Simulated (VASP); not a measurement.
# Al2Cu (I4/mcm) in VASP: notebook

The runs below take Al2Cu through single point, with PBE.

All numbers are computed with VASP 6.6.1; they aren't measurements. Logs are shortened: lines on timing, memory, paths and dates and some standing lists are left out, and cuts for length are marked.

### Step 1. The cell of the first run

It takes space group I4/mcm (No. 140, tetragonal). Conventional cell: a = 6.294 Å, b = 6.294 Å, c = 4.736 Å, α = 90.00°, β = 90.00°, γ = 90.00°. Al (site symmetry m2m) has 4 Cu at 2.65 Å and 11 Al at 2.83 to 3.35 Å within 3.5 Å. Within 3.1 Å of Cu (site symmetry 422) lie 2 Cu at 2.37 Å and 8 Al at 2.65 Å.

### Step 2. Single point, PBE

The input, INCAR:

```
SYSTEM = Al2Cu
PREC     = Accurate       ! precision mode
ENCUT    = 520            ! plane-wave cutoff, eV
EDIFF    = 1E-7           ! SCF threshold, eV
ISMEAR   = 0              ! smearing method
SIGMA    = 0.15           ! smearing width, eV
LREAL    = .False.        ! projectors in reciprocal space
LASPH    = .True.         ! aspherical terms in the spheres
NELM     = 80             ! most SCF steps
ALGO     = Fast           ! electronic algorithm
ISIF     = 2              ! what is computed and relaxed
LWAVE    = .False.        ! write WAVECAR
LCHARG   = .False.        ! write CHGCAR
GGA      = PE             ! functional
NBANDS   = 26             ! bands
```

The input, KPOINTS:

```
Automatic mesh
0
Gamma
  10 10 10
  0 0 0
```

The input, POSCAR:

```
Al2Cu
1.0
   -3.1472000000      3.1472000000      2.3680500000
    3.1472000000     -3.1472000000      2.3680500000
    3.1472000000      3.1472000000     -2.3680500000
Al Cu
4 2
Direct
    0.1587211657      0.6587211657      0.8174423314
    0.6587211657      0.8412788343      0.5000000000
    0.8412788343      0.3412788343      0.1825576686
    0.3412788343      0.1587211657      0.5000000000
    0.7500000000      0.7500000000      0.0000000000
    0.2500000000      0.2500000000      0.0000000000
```

Potentials or basis: VASP PAW PBE potentials, release 64 (Al, Cu).

Launch:

```sh
$ cat potpaw_PBE.64/Al/POTCAR potpaw_PBE.64/Cu/POTCAR > POTCAR
$ mpirun -np 1 vasp_std > vasp.out
```

OUTCAR:

```text
SYSTEM = Al2Cu
   PREC = Accurate
   ENCUT = 520
   EDIFF = 1E-7
   ISMEAR = 0
   LREAL = .False.
   LASPH = .True.
   NELM = 80
   ISIF = 2
   GGA = PE

 ion  position               nearest neighbor table
   1  0.159  0.659  0.817-   5 2.65   6 2.65   5 2.65   6 2.65   3 2.83   3 2.87   3 2.87   4 3.10
                             2 3.10   2 3.10   4 3.10   4 3.35   2 3.35   2 3.35   4 3.35
   2  0.659  0.841  0.500-   6 2.65   5 2.65   5 2.65   6 2.65   4 2.83   4 2.87   4 2.87   3 3.10
                             1 3.10   1 3.10   3 3.10   1 3.35   3 3.35   1 3.35   3 3.35
   3  0.841  0.341  0.183-   5 2.65   6 2.65   5 2.65   6 2.65   1 2.83   1 2.87   1 2.87   2 3.10
                             4 3.10   4 3.10   2 3.10   2 3.35   4 3.35   4 3.35   2 3.35
   4  0.341  0.159  0.500-   5 2.65   6 2.65   6 2.65   5 2.65   2 2.83   2 2.87   2 2.87   1 3.10
                             1 3.10   3 3.10   3 3.10   1 3.35   3 3.35   3 3.35   1 3.35
   5  0.750  0.750  0.000-   6 2.37   6 2.37   1 2.65   3 2.65   2 2.65   4 2.65   2 2.65   4 2.65
                             3 2.65   1 2.65
   6  0.250  0.250  0.000-   5 2.37   5 2.37   1 2.65   3 2.65   4 2.65   4 2.65   2 2.65   2 2.65
                             1 2.65   3 2.65

  LATTYP: Found a body centered tetragonal cell.
 ALAT       =     6.2944000000
 C/A-ratio  =     0.7524307321

  Lattice vectors:

 A1 = (  -3.1472000000,   3.1472000000,   2.3680500000)
 A2 = (   3.1472000000,  -3.1472000000,   2.3680500000)
 A3 = (   3.1472000000,   3.1472000000,  -2.3680500000)

Analysis of symmetry for initial positions (statically):
=====================================================================
 Subroutine PRICEL returns:
 Original cell was already a primitive cell.

 Routine SETGRP: Setting up the symmetry group for a
 body centered tetragonal supercell.

 Subroutine GETGRP returns: Found 16 space group operations
 (whereof  8 operations were pure point group operations)
 out of a pool of 16 trial point group operations.

The static configuration has the point symmetry C_4h.
 The point group associated with its full space group is D_4h.

Analysis of symmetry for dynamics (positions and initial velocities):
=====================================================================
 Subroutine PRICEL returns:
 Original cell was already a primitive cell.

 Routine SETGRP: Setting up the symmetry group for a
 body centered tetragonal supercell.

 Subroutine GETGRP returns: Found 16 space group operations
 (whereof  8 operations were pure point group operations)
 out of a pool of 16 trial point group operations.

The dynamic configuration has the point symmetry C_4h.
 The point group associated with its full space group is D_4h.

[... 114 lines left out ...]
   POTIM  = 0.5000    time-step for ionic-motion
   TEBEG  =    0.0;   TEEND  =   0.0 temperature during run
   PSTRESS=    0.0 pullay stress
   NELECT =      34.0000    total number of electrons
   NUPDOWN=      -1.0000    fix difference up-down
   EMIN   =  10.00;   EMAX   =-10.00  energy-range for DOS
   EFERMI =   0.00;   METHOD = LEGACY
   ISMEAR =     0;   SIGMA  =   0.15  broadening in eV -4-tet -1-fermi 0-gaus
   EFERMI_NEDOS =   21; number of points for ismear=-14 and -15
   IALGO  =     68    algorithm
   IMIX   =      4    mixing-type and parameters
     AMIX     =   0.40;   BMIX     =  1.00
     AMIX_MAG =   1.60;   BMIX_MAG =  1.00
  volume/ion in A,a.u.               =      15.64       105.52
  Fermi-wavevector in a.u.,A,eV,Ry     =   1.167171  2.205634 18.535067  1.362289
  Thomas-Fermi vector in A             =   2.303675
   LORBIT       =      0    0 simple, 1 ext, 2 COOP (PROOUT), +10 PAW based schemes
   GGA     = PE    functional components
   LHFCALC =     F    Hartree Fock is set to
   AEXX    =    0.0000 exact exchange contribution
   IVDW    =     0    specifies the selected vdW correction
   LEPSILON=     F    determine dielectric tensor
   LRPA    =     F    only Hartree local field effects (RPA)
 non-spin polarized calculation
 RMM-DIIS sequential band-by-band and
 Gauss-broadening in eV      SIGMA  =   0.15
  energy-cutoff  :      520.00
  volume of cell :       93.82
 maximum number of plane-waves:      2550
 NGX is ok and might be reduce to    40

 number of electron      33.9999992 magnetization

 Free energy of the ion-electron system (eV)
  ---------------------------------------------------
  ext. energy  EPLUGINS =         0.00000000
  ---------------------------------------------------
  free energy    TOTEN  =       -23.22145221 eV

  energy without entropy =      -23.19705345  energy(sigma->0) =      -23.20925283

 E-fermi :   7.5406     XC(G=0): -10.6550

 val. band max:        7.5310610914   @ k =  -0.3000   0.1000   0.0000
 cond. band min:       7.5558496001   @ k =  -0.3000   0.3000   0.2000
 fundamental gap:      0.0247885087
 Fermi energy:         7.5406398755

 k-point     1 :       0.0000    0.0000    0.0000
  band No.  band energies     occupation
      1      -2.9560      2.00000
      2       2.2564      2.00000
      3       2.4312      2.00000
      4       2.6105      2.00000
      5       2.6105      2.00000
      6       3.4312      2.00000
[... 685 lines left out ...]
     25      13.5826      0.00000
     26      14.0027      0.00000

 [... further k-points ...]

------------------------ aborting loop because EDIFF is reached ----------------------------------------

  FORCE on cell =-STRESS in cart. coord.  units (eV):
  Direction    XX          YY          ZZ          XY          YZ          ZX
  --------------------------------------------------------------------------------------
  -------------------------------------------------------------------------------------
  Total       -3.9928994     -3.9928994      1.3790040      0.0000000      0.0000000      0.0000000
  in kB      -68.1866584    -68.1866584     23.5492220      0.0000000      0.0000000      0.0000000
  external PRESSURE =     -37.6080316 kB  Pullay stress =       0.0000000 kB

 VOLUME and BASIS-vectors are now :
 -----------------------------------------------------------------------------
  energy-cutoff  :      520.00
  volume of cell :       93.82
      direct lattice vectors                 reciprocal lattice vectors
    -3.147200000  3.147200000  2.368050000     0.000000000  0.158871378  0.211144190
     3.147200000 -3.147200000  2.368050000     0.158871378  0.000000000  0.211144190
     3.147200000  3.147200000 -2.368050000     0.158871378  0.158871378  0.000000000

 POSITION                                       TOTAL-FORCE (eV/Angst)
 -----------------------------------------------------------------------------------
      4.14625      0.99905      0.00000        -0.094554     -0.094554     -0.000000
      2.14815      0.99905      2.36805         0.094554     -0.094554     -0.000000
     -0.99905      2.14815      2.36805         0.094554      0.094554      0.000000
      0.99905      2.14815      0.00000        -0.094554      0.094554     -0.000000
      0.00000      0.00000      3.55208        -0.000000      0.000000     -0.000000
      0.00000      0.00000      1.18403        -0.000000      0.000000     -0.000000
 -----------------------------------------------------------------------------------
    total drift:                               -0.000000     -0.000000      0.000000

  FREE ENERGIE OF THE ION-ELECTRON SYSTEM (eV)
  ---------------------------------------------------
  free  energy   TOTEN  =       -23.2214522052 eV

  energy  without entropy=      -23.1970534474  energy(sigma->0) =      -23.20925283
```

stdout:

```text
POSCAR found type information on POSCAR AlCu
 POSCAR found :  2 types and       6 ions
 scaLAPACK will be used
 LDA part: xc-table for (Slater+PW92), standard interpolation
 POSCAR, INCAR and KPOINTS ok, starting setup
 FFT: planning ... GRIDC
 FFT: planning ... GRID_SOFT
 FFT: planning ... GRID
 WAVECAR not read
 entering main loop
```

It took 7.6 min on 1 thread of Intel Xeon 6975P-C (Granite Rapids), shared host; peak memory 0.38 GiB.

What came out:

* Free energy: -23.2215 eV
* Pressure: -3.8 GPa
* Largest force: 0.134 eV/Å
* Band gap on the k mesh: zero (bands 17 and 18 overlap by 4.65 eV)

Forces in eV/Å, atoms in the order of the input:
```
Al  -0.095 -0.095  0.000
Al   0.095 -0.095  0.000
Al   0.095  0.095  0.000
Al  -0.095  0.095  0.000
Cu   0.000  0.000  0.000
Cu   0.000  0.000  0.000
```

Caveat: the stress differs along the axes, from -7 to 2 GPa.

[end of part 1 of 2]

The gap in the log of VASP goes by the Fermi energy; the results here count the filled bands.